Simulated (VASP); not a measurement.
# GaN (I-4m2) in VASP: dielectric tensor with r2SCAN

Aim: the dielectric tensor of GaN with r2SCAN.

Everything below comes from runs of VASP 6.6.1. Logs are shortened: lines on timing, memory, paths and dates and some standing lists are left out, and cuts for length are marked.

## (1) The cell of the first run

Symmetry: I-4m2, No. 119, tetragonal system. The conventional cell has a = 3.180 Å, b = 3.180 Å, c = 4.363 Å, α = 90.00°, β = 90.00°, γ = 90.00°. Ga (site symmetry -4m2) has 4 N at 1.93 Å within 2.6 Å. N (site symmetry -4m2) has 4 Ga at 1.93 Å within 2.6 Å.

## (2) Dielectric tensor, r2SCAN (uniaxial z strain -3.0%)

The input, INCAR:

```
SYSTEM = GaN
ALGO = Normal
EDIFF = 1E-8
ENCUT = 520
ISIF = 2
ISMEAR = 0
LASPH = .TRUE.
LCALCEPS = .TRUE.
LCHARG = .FALSE.
LMIXTAU = .TRUE.
LREAL = .FALSE.
LWAVE = .FALSE.
METAGGA = R2SCAN
NELM = 60
PREC = Accurate
SIGMA = 0.01
```

The input, KPOINTS:

```
k-points
0
G
  8 8 8
  0 0 0
```

The input, POSCAR:

```
GaN
1.0
    0.0000000000      2.2489525411      2.1814839649
    2.2489525411      0.0000000000      2.1814839649
    2.2489525411      2.2489525411      0.0000000000
Ga N
1 1
Direct
    0.0000000000      0.0000000000      0.0000000000
    0.2500000000      0.2500000000      0.2500000000
```

Potentials or basis: VASP PAW PBE potentials, release 64 (Ga_d, N).

The run is started by

```console
> cat potpaw_PBE.64/Ga_d/POTCAR potpaw_PBE.64/N/POTCAR > POTCAR
> mpirun -np 1 vasp_std > vasp.out
```

OUTCAR:

```text
SYSTEM = GaN
   EDIFF = 1E-8
   ENCUT = 520
   ISIF = 2
   ISMEAR = 0
   LASPH = .TRUE.
   LREAL = .FALSE.
   METAGGA = R2SCAN
   NELM = 60
   PREC = Accurate

 ion  position               nearest neighbor table
   1  0.000  0.000  0.000-   2 1.93   2 1.93   2 1.93   2 1.93
   2  0.250  0.250  0.250-   1 1.93   1 1.93   1 1.93   1 1.93

  LATTYP: Found a body centered tetragonal cell.
 ALAT       =     3.1804991848
 C/A-ratio  =     1.3717871555

  Lattice vectors:

 A1 = (   0.0000000000,  -2.2489525411,  -2.1814839649)
 A2 = (   0.0000000000,   2.2489525411,  -2.1814839649)
 A3 = (   2.2489525411,   0.0000000000,   2.1814839649)

Analysis of symmetry for initial positions (statically):
=====================================================================
 Subroutine PRICEL returns:
 Original cell was already a primitive cell.

 Routine SETGRP: Setting up the symmetry group for a
 body centered tetragonal supercell.

 Subroutine GETGRP returns: Found  8 space group operations
 (whereof  8 operations were pure point group operations)
 out of a pool of 16 trial point group operations.

The static configuration has the point symmetry D_2d.

Analysis of symmetry for dynamics (positions and initial velocities):
=====================================================================
 Subroutine PRICEL returns:
 Original cell was already a primitive cell.

 Routine SETGRP: Setting up the symmetry group for a
 body centered tetragonal supercell.

 Subroutine GETGRP returns: Found  8 space group operations
 (whereof  8 operations were pure point group operations)
 out of a pool of 16 trial point group operations.

The dynamic configuration has the point symmetry D_2d.

 Subroutine INISYM returns: Found  8 space group operations
 (whereof  8 operations are pure point group operations),
 and found     1 'primitive' translations

----------------------------------------------------------------------------------------

                                     Primitive cell

  volume of cell :      22.0670

  direct lattice vectors                    reciprocal lattice vectors
     0.000000000  2.248952541  2.181483965    -0.222325723  0.222325723  0.229201776
     2.248952541  0.000000000  2.181483965     0.222325723 -0.222325723  0.229201776
     2.248952541  2.248952541  0.000000000     0.222325723  0.222325723 -0.229201776

  length of vectors
     3.133154931  3.133154931  3.180499185     0.389089847  0.389089847  0.389089847

  position of ions in fractional coordinates (direct lattice)
     0.000000000  0.000000000  0.000000000
     0.250000000  0.250000000  0.250000000

  ion indices of the primitive-cell ions
   primitive index   ion index
                 1           1
                 2           2

----------------------------------------------------------------------------------------

 KPOINTS: k-points

Automatic generation of k-mesh.
 Grid dimensions read from file:
 generate k-points for:    8    8    8

 Generating k-lattice:

  Cartesian coordinates                     Fractional coordinates (reciprocal lattice)
    -0.027790715  0.027790715  0.028650222     0.125000000  0.000000000  0.000000000
     0.027790715 -0.027790715  0.028650222     0.000000000  0.125000000  0.000000000
     0.027790715  0.027790715 -0.028650222    -0.000000000 -0.000000000  0.125000000

  Length of vectors
     0.048636231  0.048636231  0.048636231

  Shift w.r.t. Gamma in fractional coordinates (k-lattice)
     0.000000000  0.000000000  0.000000000

 Subroutine IBZKPT returns following result:
 ===========================================

 Found     59 irreducible k-points:

 Following reciprocal coordinates:
            Coordinates               Weight
  0.000000  0.000000  0.000000      1.000000
  0.125000 -0.000000  0.000000      8.000000
  0.250000 -0.000000  0.000000      8.000000
  0.375000 -0.000000  0.000000      8.000000
  0.500000 -0.000000  0.000000      4.000000
  0.125000  0.125000  0.000000      2.000000
[... 16 lines left out ...]
  0.250000 -0.000000  0.125000     16.000000
[... 18 lines left out ...]
   ENCUT  =  520.0 eV  38.22 Ry    6.18 a.u.   5.83  5.83  5.91*2*pi/ulx,y,z
   NELM   =     60;   NELMIN=  2; NELMDL= -5     # of ELM steps
   EDIFF  = 0.1E-07   stopping-criterion for ELM
   LREAL  =      F    real-space projection
   EDIFFG = 0.1E-06   stopping-criterion for IOM
   NSW    =      0    number of steps for IOM
   IBRION =     -1    ionic relax: 0-MD 1-quasi-New 2-CG
   NFREE  =      0    steps in history (QN), initial steepest desc. (CG)
   ISIF   =      2    stress and relaxation
   ISYM   =      2    0-nonsym 1-usesym 2-fastsym
   POTIM  = 0.5000    time-step for ionic-motion
   TEBEG  =    0.0;   TEEND  =   0.0 temperature during run
   PSTRESS=    0.0 pullay stress
   NELECT =      18.0000    total number of electrons
   NUPDOWN=      -1.0000    fix difference up-down
   EMIN   =  10.00;   EMAX   =-10.00  energy-range for DOS
   EFERMI =   0.00;   METHOD = LEGACY
   ISMEAR =     0;   SIGMA  =   0.01  broadening in eV -4-tet -1-fermi 0-gaus
   EFERMI_NEDOS =   21; number of points for ismear=-14 and -15
   IALGO  =     38    algorithm
   IMIX   =      4    mixing-type and parameters
     AMIX     =   0.40;   BMIX     =  1.00
     AMIX_MAG =   1.60;   BMIX_MAG =  1.00
  volume/ion in A,a.u.               =      11.03        74.46
  Fermi-wavevector in a.u.,A,eV,Ry     =   1.529624  2.890571 31.834242  2.339751
  Thomas-Fermi vector in A             =   2.637220
   LORBIT       =      0    0 simple, 1 ext, 2 COOP (PROOUT), +10 PAW based schemes
   METAGGA = R2SCAN    functional components
   LHFCALC =     F    Hartree Fock is set to
   AEXX    =    0.0000 exact exchange contribution
   IVDW    =     0    specifies the selected vdW correction
   LEPSILON=     F    determine dielectric tensor
   LRPA    =     F    only Hartree local field effects (RPA)
   LRPA       =     F
 non-spin polarized calculation
 Gauss-broadening in eV      SIGMA  =   0.01
  energy-cutoff  :      520.00
  volume of cell :       22.07
 maximum number of plane-waves:       612
   NGX = 11   NGY = 11   NGZ = 11

 Total electronic dipole moment: p[elc]=(    -0.00075    -0.00075    -0.00073 ) |e| Angst

 number of electron      18.0000011 magnetization

 Free energy of the ion-electron system (eV)
  ---------------------------------------------------
  ext. energy  EPLUGINS =         0.00000000
  ---------------------------------------------------
  free energy    TOTEN  =       -21.87220693 eV

  energy without entropy =      -21.87220693  energy(sigma->0) =      -21.87220693

 E-fermi :   5.5571     XC(G=0): -12.8523

 val. band max:        5.5131269354   @ k =   0.0000   0.0000   0.0000
 cond. band min:   10000.0000000000   @ k =   0.0000   0.0000   0.0000
 fundamental gap:   9994.4868730646
 Fermi energy:         5.5570530727

 k-point     1 :       0.0000    0.0000    0.0000
  band No.  band energies     occupation
      1     -11.6288      2.00000
      2      -8.4550      2.00000
      3      -8.4543      2.00000
      4      -8.4219      2.00000
      5      -8.0543      2.00000
      6      -8.0510      2.00000
      7       5.3766      2.00000
      8       5.3767      2.00000
      9       5.5131      2.00000
     10   10000.0000      0.00000
     11   10000.0000      0.00000
     12   10000.0000      0.00000
     13   10000.0000      0.00000
[... 354 lines left out ...]
  band No.  band energies     occupation
      1     -10.6774      2.00000
      2      -8.3448      2.00000
      3      -8.2996      2.00000
      4      -8.0964      2.00000
      5      -8.0109      2.00000
      6      -7.5732      2.00000
      7      -0.0637      2.00000
      8       3.9304      2.00000
      9       4.1702      2.00000
     10   10000.0000      0.00000
     11   10000.0000      0.00000
     12   10000.0000      0.00000
     13   10000.0000      0.00000

 [... further k-points ...]

------------------------ aborting loop because EDIFF is reached ----------------------------------------

            Ionic dipole moment: p[ion]=(     5.62238     5.62238     5.45371 ) |e| Angst

 Total electronic dipole moment: p[elc]=(    -0.00075    -0.00075     0.00445 ) |e| Angst

 MACROSCOPIC STATIC DIELECTRIC TENSOR (including local field effects)
 ------------------------------------------------------
           5.303787    -0.000000     0.000000
           0.000000     5.303787     0.000000
           0.000000     0.000000     5.248388
 ------------------------------------------------------

 PIEZOELECTRIC TENSOR (including local field effects) (e Angst)
          XX          YY          ZZ          XY          YZ          ZX
  --------------------------------------------------------------------------------
  x    -0.00000     0.00000     0.00000    -0.00000    -1.35568     0.00000
  y     0.00000    -0.00000     0.00000    -0.00000     0.00000    -1.35567
  z     0.00000     0.00000     0.00000    -1.40149     0.00000     0.00000

 PIEZOELECTRIC TENSOR (including local field effects) (C/m^2)
          XX          YY          ZZ          XY          YZ          ZX
  --------------------------------------------------------------------------------
  x    -0.00000     0.00000     0.00000    -0.00000    -0.98429     0.00000
  y     0.00000    -0.00000     0.00000    -0.00000     0.00000    -0.98428
  z     0.00000     0.00000     0.00000    -1.01756     0.00000     0.00000

 BORN EFFECTIVE CHARGES (including local field effects) (in |e|, cummulative output)
 ---------------------------------------------------------------------------------
 ion    1
    1     2.66834     0.00000     0.00000
    2     0.00000     2.66834     0.00000
    3     0.00000     0.00000     2.62022
 ion    2
    1    -2.66834     0.00000    -0.00000
    2     0.00000    -2.66834    -0.00000
    3     0.00000     0.00000    -2.62022

  FORCE on cell =-STRESS in cart. coord.  units (eV):
  Direction    XX          YY          ZZ          XY          YZ          ZX
  --------------------------------------------------------------------------------------
  -------------------------------------------------------------------------------------
  Total        0.8665359      0.8665359      1.3618420      0.0000000      0.0000000      0.0000000
  in kB       62.9150511     62.9150511     98.8768667      0.0000000      0.0000000      0.0000000
  external PRESSURE =      74.9023230 kB  Pullay stress =       0.0000000 kB

 VOLUME and BASIS-vectors are now :
 -----------------------------------------------------------------------------
  energy-cutoff  :      520.00
  volume of cell :       22.07
      direct lattice vectors                 reciprocal lattice vectors
     0.000000000  2.248952541  2.181483965    -0.222325723  0.222325723  0.229201776
     2.248952541  0.000000000  2.181483965     0.222325723 -0.222325723  0.229201776
     2.248952541  2.248952541  0.000000000     0.222325723  0.222325723 -0.229201776

 POSITION                                       TOTAL-FORCE (eV/Angst)
 -----------------------------------------------------------------------------------
      0.00000      0.00000      0.00000         0.000000      0.000000      0.000000
      1.12448      1.12448      1.09074        -0.000000     -0.000000     -0.000000
 -----------------------------------------------------------------------------------
    total drift:                                0.000008      0.000008      0.000009

  FREE ENERGIE OF THE ION-ELECTRON SYSTEM (eV)
  ---------------------------------------------------
  free  energy   TOTEN  =       -21.8722069313 eV

  energy  without entropy=      -21.8722069313  energy(sigma->0) =      -21.87220693
```

Run time: 46 min. Hardware: 1 thread of Intel Xeon 8259CL, shared host; peak memory 0.44 GiB.

Results:

```
Band gap on the k mesh                  : 2.27 eV
Electronic dielectric tensor (diagonal) : 5.30, 5.30, 5.25
Born charges (mean of the diagonal)     : Ga +2.65; N -2.65 e
```

Electronic dielectric tensor:
```
5.30 0.00 0.00
0.00 5.30 0.00
0.00 0.00 5.25
```

Born effective charge tensors (e):
atom 1, Ga
```
2.67 0.00 0.00
0.00 2.67 0.00
0.00 0.00 2.62
```
atom 2, N
```
-2.67  0.00  0.00
 0.00 -2.67  0.00
 0.00  0.00 -2.62
```

Dipole moments of the cell (e·Å, modulo the quantum): ionic 5.622, 5.622, 5.454; electronic -0.001, -0.001, 0.004

Caveat: the cell differs from its parent crystal (uniaxial z strain -3.0%); the structure was generated, so it needn't be the stable form of GaN; the PAW data sets were made with another functional, which shifts forces and pressure a little.

The gap in the log of VASP goes by the Fermi energy; the results here count the filled bands.